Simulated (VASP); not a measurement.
# VGaBr (Pmmn) in VASP: single point with PBE

Aim: the single point of VGaBr with PBE.

Program: VASP 6.6.1. These are calculated values, not measurements. Logs are shortened: lines on timing, memory, paths and dates and some standing lists are left out, and cuts for length are marked.

### 1 The cell of the first run

The structure is orthorhombic, space group Pmmn (No. 59). Conventional cell: a = 3.648 Å, b = 4.075 Å, c = 9.094 Å, α = 90.00°, β = 90.00°, γ = 90.00°. V (site symmetry mm2) has 4 Ga at 2.13 to 2.23 Å and 2 Br at 2.73 Å within 2.8 Å. Ga (site symmetry mm2) has 4 V at 2.13 to 2.23 Å and 4 Ga at 2.82 Å within 2.9 Å. Br (site symmetry mm2) has 2 V at 2.73 Å and 5 Ga at 3.32 to 3.81 Å and 2 Br at 3.65 Å within 3.9 Å.

### 2 Single point, PBE

INCAR

```
SYSTEM = VGaBr
PREC = Accurate ; ENCUT = 520
EDIFF = 1E-7 ; ISMEAR = -1
SIGMA = 0.1 ; LREAL = .FALSE.
LASPH = .TRUE. ; NELM = 100
ALGO = Normal ; ISIF = 2
LWAVE = .FALSE. ; LCHARG = .TRUE.
GGA = PE ; LELF = .TRUE.
LVHAR = .TRUE. ; NBANDS = 42
```

KPOINTS

```
regular mesh
0
G
  8 9 4
  0 0 0
```

POSCAR

```
VGaBr
1.0
    4.0747660000      0.0000000000      0.0000000000
    0.0000000000      3.6483990000      0.0000000000
    0.0000000000      0.0000000000      9.0940130000
V Ga Br
2 2 2
Direct
    0.2500000000      0.2500000000      0.1040000000
    0.7500000000      0.7500000000      0.8960000000
    0.2500000000      0.7500000000      0.9630000000
    0.7500000000      0.2500000000      0.0370000000
    0.2500000000      0.7500000000      0.3280000000
    0.7500000000      0.2500000000      0.6720000000
```

Potentials or basis: VASP PAW PBE potentials, release 64 (V_sv, Ga_d, Br).

The run is started by

```
$ cat potpaw_PBE.64/V_sv/POTCAR potpaw_PBE.64/Ga_d/POTCAR potpaw_PBE.64/Br/POTCAR > POTCAR
$ mpirun -np 1 vasp_std > vasp.out
```

OUTCAR:

```text
SYSTEM = VGaBr
   PREC = Accurate
   ENCUT = 520
   EDIFF = 1E-7
   ISMEAR = -1
   LREAL = .FALSE.
   LASPH = .TRUE.
   NELM = 100
   ISIF = 2
   GGA = PE

 ion  position               nearest neighbor table
   1  0.250  0.250  0.104-   4 2.13   4 2.13   3 2.23   3 2.23   5 2.73   5 2.73
   2  0.750  0.750  0.896-   3 2.13   3 2.13   4 2.23   4 2.23   6 2.73   6 2.73
   3  0.250  0.750  0.963-   2 2.13   2 2.13   1 2.23   1 2.23   4 2.82   4 2.82   4 2.82   4 2.82

   4  0.750  0.250  0.037-   1 2.13   1 2.13   2 2.23   2 2.23   3 2.82   3 2.82   3 2.82   3 2.82

   5  0.250  0.750  0.328-   1 2.73   1 2.73
   6  0.750  0.250  0.672-   2 2.73   2 2.73

  LATTYP: Found a simple orthorhombic cell.
 ALAT       =     3.6483990000
 B/A-ratio  =     1.1168641368
 C/A-ratio  =     2.4926037421

  Lattice vectors:

 A1 = (   0.0000000000,  -3.6483990000,   0.0000000000)
 A2 = (   4.0747660000,   0.0000000000,   0.0000000000)
 A3 = (   0.0000000000,   0.0000000000,   9.0940130000)

Analysis of symmetry for initial positions (statically):
=====================================================================
 Subroutine PRICEL returns:
 Original cell was already a primitive cell.

 Routine SETGRP: Setting up the symmetry group for a
 simple orthorhombic supercell.

 Subroutine GETGRP returns: Found  8 space group operations
 (whereof  2 operations were pure point group operations)
 out of a pool of  8 trial point group operations.

The static configuration has the point symmetry S_2 .
 The point group associated with its full space group is D_2h.

Analysis of symmetry for dynamics (positions and initial velocities):
=====================================================================
 Subroutine PRICEL returns:
 Original cell was already a primitive cell.

 Routine SETGRP: Setting up the symmetry group for a
 simple orthorhombic supercell.

 Subroutine GETGRP returns: Found  8 space group operations
 (whereof  2 operations were pure point group operations)
 out of a pool of  8 trial point group operations.

The dynamic configuration has the point symmetry S_2 .
 The point group associated with its full space group is D_2h.

 Subroutine INISYM returns: Found  8 space group operations
 (whereof  2 operations are pure point group operations),
 and found     1 'primitive' translations

----------------------------------------------------------------------------------------

                                     Primitive cell

  volume of cell :     135.1950

  direct lattice vectors                    reciprocal lattice vectors
     4.074766000  0.000000000  0.000000000     0.245412865  0.000000000  0.000000000
     0.000000000  3.648399000  0.000000000     0.000000000  0.274092828  0.000000000
     0.000000000  0.000000000  9.094013000     0.000000000  0.000000000  0.109962456

  length of vectors
     4.074766000  3.648399000  9.094013000     0.245412865  0.274092828  0.109962456

  position of ions in fractional coordinates (direct lattice)
     0.250000000  0.250000000  0.104000000
     0.750000000  0.750000000  0.896000000
     0.250000000  0.750000000  0.963000000
     0.750000000  0.250000000  0.037000000
     0.250000000  0.750000000  0.328000000
     0.750000000  0.250000000  0.672000000

  ion indices of the primitive-cell ions
   primitive index   ion index
                 1           1
                 2           2
                 3           3
                 4           4
                 5           5
                 6           6

----------------------------------------------------------------------------------------

 KPOINTS: regular mesh

Automatic generation of k-mesh.
 Grid dimensions read from file:
 generate k-points for:    8    9    4

 Generating k-lattice:

  Cartesian coordinates                     Fractional coordinates (reciprocal lattice)
     0.030676608  0.000000000  0.000000000     0.125000000  0.000000000  0.000000000
     0.000000000  0.030454759  0.000000000     0.000000000  0.111111111  0.000000000
     0.000000000  0.000000000  0.027490614     0.000000000  0.000000000  0.250000000

  Length of vectors
     0.030676608  0.030454759  0.027490614

  Shift w.r.t. Gamma in fractional coordinates (k-lattice)
     0.000000000  0.000000000  0.000000000

 Subroutine IBZKPT returns following result:
 ===========================================

 Found     75 irreducible k-points:

 Following reciprocal coordinates:
            Coordinates               Weight
  0.000000  0.000000  0.000000      1.000000
  0.125000  0.000000  0.000000      2.000000
  0.250000  0.000000  0.000000      2.000000
  0.375000  0.000000  0.000000      2.000000
  0.500000  0.000000  0.000000      1.000000
  0.000000  0.111111  0.000000      2.000000
[... 16 lines left out ...]
  0.250000  0.444444  0.000000      4.000000
  0.375000  0.444444  0.000000      4.000000
 [... further k-points ...]
   k-points           NKPTS =     75   k-points in BZ     NKDIM =     75   number of bands    NBANDS=     42
   number of dos      NEDOS =    301   number of ions     NIONS =      6
   total plane-waves  NPLWV =  58800
   dimension x,y,z NGX =    30 NGY =   28 NGZ =   70
   dimension x,y,z NGXF=    60 NGYF=   56 NGZF=  140
   ions per type =               2   2   2
   NGX,Y,Z   is equivalent  to a cutoff of  12.24, 12.76, 12.80 a.u.
   NGXF,Y,Z  is equivalent  to a cutoff of  24.48, 25.52, 25.59 a.u.
 SYSTEM =  VGaBr
   PREC   = accura    normal or accurate (medium, high low for compatibility)
   ISTART =      0    job   : 0-new  1-cont  2-samecut
   ICHARG =      2    charge: 1-file 2-atom 10-const
   ISPIN  =      1    spin polarized calculation?
   LNONCOLLINEAR =      F non collinear calculations
   LSORBIT =      F    spin-orbit coupling
   LASPH  =      T    aspherical Exc in radial PAW
   ENCUT  =  520.0 eV  38.22 Ry    6.18 a.u.   7.58  6.78 16.91*2*pi/ulx,y,z
   NELM   =    100;   NELMIN=  2; NELMDL= -5     # of ELM steps
   EDIFF  = 0.1E-06   stopping-criterion for ELM
   LREAL  =      F    real-space projection
   EDIFFG = 0.1E-05   stopping-criterion for IOM
   NSW    =      0    number of steps for IOM
   IBRION =     -1    ionic relax: 0-MD 1-quasi-New 2-CG
   NFREE  =      0    steps in history (QN), initial steepest desc. (CG)
   ISIF   =      2    stress and relaxation
   ISYM   =      2    0-nonsym 1-usesym 2-fastsym
   POTIM  = 0.5000    time-step for ionic-motion
   TEBEG  =    0.0;   TEEND  =   0.0 temperature during run
   PSTRESS=    0.0 pullay stress
   NELECT =      66.0000    total number of electrons
   NUPDOWN=      -1.0000    fix difference up-down
   EMIN   =  10.00;   EMAX   =-10.00  energy-range for DOS
   EFERMI =   0.00;   METHOD = LEGACY
   ISMEAR =    -1;   SIGMA  =   0.10  broadening in eV -4-tet -1-fermi 0-gaus
   EFERMI_NEDOS =   21; number of points for ismear=-14 and -15
   IALGO  =     38    algorithm
   IMIX   =      4    mixing-type and parameters
     AMIX     =   0.40;   BMIX     =  1.00
     AMIX_MAG =   1.60;   BMIX_MAG =  1.00
  volume/ion in A,a.u.               =      22.53       152.06
  Fermi-wavevector in a.u.,A,eV,Ry     =   1.289049  2.435949 22.608070  1.661646
  Thomas-Fermi vector in A             =   2.420965
   LORBIT       =      0    0 simple, 1 ext, 2 COOP (PROOUT), +10 PAW based schemes
   GGA     = PE    functional components
   LHFCALC =     F    Hartree Fock is set to
   AEXX    =    0.0000 exact exchange contribution
   IVDW    =     0    specifies the selected vdW correction
   LEPSILON=     F    determine dielectric tensor
   LRPA    =     F    only Hartree local field effects (RPA)
 non-spin polarized calculation
  energy-cutoff  :      520.00
  volume of cell :      135.19
 maximum number of plane-waves:      3679
   NGX = 15   NGY = 13   NGZ = 33

 number of electron      65.9999996 magnetization

 Free energy of the ion-electron system (eV)
  ---------------------------------------------------
  ext. energy  EPLUGINS =         0.00000000
  ---------------------------------------------------
  free energy    TOTEN  =       -22.53010286 eV

  energy without entropy =      -22.41759683  energy(sigma->0) =      -22.47384985

 E-fermi :   3.5343     XC(G=0):  -9.3920

 val. band max:        3.5257212444   @ k =   0.3750   0.3333   0.2500
 cond. band min:       3.5387442777   @ k =   0.3750   0.2222   0.5000
 fundamental gap:      0.0130230333
 Fermi energy:         3.5343337275

 k-point     1 :       0.0000    0.0000    0.0000
  band No.  band energies     occupation
      1     -60.7495      2.00000
      2     -60.7365      2.00000
      3     -34.8629      2.00000
      4     -34.8232      2.00000
      5     -34.6767      2.00000
      6     -34.6419      2.00000
[... 34 lines left out ...]
     41       7.4218      0.00000
     42       9.1037      0.00000

 k-point     2 :       0.1250    0.0000    0.0000
  band No.  band energies     occupation
      1     -60.7489      2.00000
      2     -60.7369      2.00000
      3     -34.8616      2.00000
      4     -34.8246      2.00000
      5     -34.6754      2.00000
      6     -34.6432      2.00000
[... 34 lines left out ...]
     41       7.6144      0.00000
     42       9.1242      0.00000

 k-point     3 :       0.2500    0.0000    0.0000
  band No.  band energies     occupation
      1     -60.7474      2.00000
      2     -60.7382      2.00000
      3     -34.8578      2.00000
      4     -34.8288      2.00000
      5     -34.6717      2.00000
      6     -34.6471      2.00000
[... 34 lines left out ...]
     41       8.1661      0.00000
     42       8.5497      0.00000

 k-point     4 :       0.3750    0.0000    0.0000
  band No.  band energies     occupation
      1     -60.7451      2.00000
      2     -60.7401      2.00000
      3     -34.8516      2.00000
      4     -34.8356      2.00000
      5     -34.6662      2.00000
      6     -34.6529      2.00000
[... 844 lines left out ...]
     41       6.8733      0.00000
     42       7.5065      0.00000

 k-point    23 :       0.2500    0.4444    0.0000
  band No.  band energies     occupation
      1     -60.7420      2.00000
      2     -60.7404      2.00000
      3     -34.8420      2.00000
      4     -34.8367      2.00000
      5     -34.6899      2.00000
      6     -34.6851      2.00000
[... 34 lines left out ...]
     41       6.8399      0.00000
     42       7.1486      0.00000

 k-point    24 :       0.3750    0.4444    0.0000
  band No.  band energies     occupation
      1     -60.7415      2.00000
      2     -60.7406      2.00000
      3     -34.8384      2.00000
      4     -34.8353      2.00000
      5     -34.6950      2.00000
      6     -34.6921      2.00000
[... 34 lines left out ...]
     41       7.0108      0.00000
     42       7.1715      0.00000

 [... further k-points ...]

------------------------ aborting loop because EDIFF is reached ----------------------------------------

  FORCE on cell =-STRESS in cart. coord.  units (eV):
  Direction    XX          YY          ZZ          XY          YZ          ZX
  --------------------------------------------------------------------------------------
  -------------------------------------------------------------------------------------
  Total       33.4456377     14.1814611      6.0627009      0.0000000      0.0000000      0.0000000
  in kB      396.3596998    168.0625650     71.8482434      0.0000000      0.0000000      0.0000000
  external PRESSURE =     212.0901694 kB  Pullay stress =       0.0000000 kB

 VOLUME and BASIS-vectors are now :
 -----------------------------------------------------------------------------
  energy-cutoff  :      520.00
  volume of cell :      135.19
      direct lattice vectors                 reciprocal lattice vectors
     4.074766000  0.000000000  0.000000000     0.245412865  0.000000000  0.000000000
     0.000000000  3.648399000  0.000000000     0.000000000  0.274092828  0.000000000
     0.000000000  0.000000000  9.094013000     0.000000000  0.000000000  0.109962456

 POSITION                                       TOTAL-FORCE (eV/Angst)
 -----------------------------------------------------------------------------------
      1.01869      0.91210      0.94578        -0.000000      0.000000      5.932721
      3.05607      2.73630      8.14824         0.000000      0.000000     -5.932721
      1.01869      2.73630      8.75753         0.000000      0.000000     -1.345196
      3.05607      0.91210      0.33648         0.000000      0.000000      1.345196
      1.01869      2.73630      2.98284         0.000000      0.000000     -1.071021
      3.05607      0.91210      6.11118         0.000000     -0.000000      1.071021
 -----------------------------------------------------------------------------------
    total drift:                                0.000000      0.000000      0.000000

  FREE ENERGIE OF THE ION-ELECTRON SYSTEM (eV)
  ---------------------------------------------------
  free  energy   TOTEN  =       -22.5301028619 eV

  energy  without entropy=      -22.4175968343  energy(sigma->0) =      -22.47384985
```

Wall time 8 min (1 thread of Intel Xeon Platinum 8259CL at 2.50GHz (Skylake/Cascade Lake), shared host); peak memory 0.49 GiB.

Results:

- Free energy: -22.5301 eV
- Pressure: 21.2 GPa
- Largest force: 5.933 eV/Å
- Band gap on the k mesh: zero (bands 33 and 34 overlap by 1.47 eV)

Forces on the atoms (eV/Å):
```
V    0.000  0.000  5.933
V    0.000  0.000 -5.933
Ga   0.000  0.000 -1.345
Ga   0.000  0.000  1.345
Br   0.000  0.000 -1.071
Br   0.000  0.000  1.071
```

Stress tensor (GPa, compression positive):
```
39.64  0.00  0.00
 0.00 16.81  0.00
 0.00  0.00  7.18
```

Caveat: the stress differs along the axes, from 7 to 40 GPa; this functional lacks dispersion, which binds layers or chains, so the pressure and a relaxed spacing across them are unreliable; the run has no spin polarisation; forces of over 1 eV/Å act on the atoms, so gaps and moduli don't describe the material at rest.
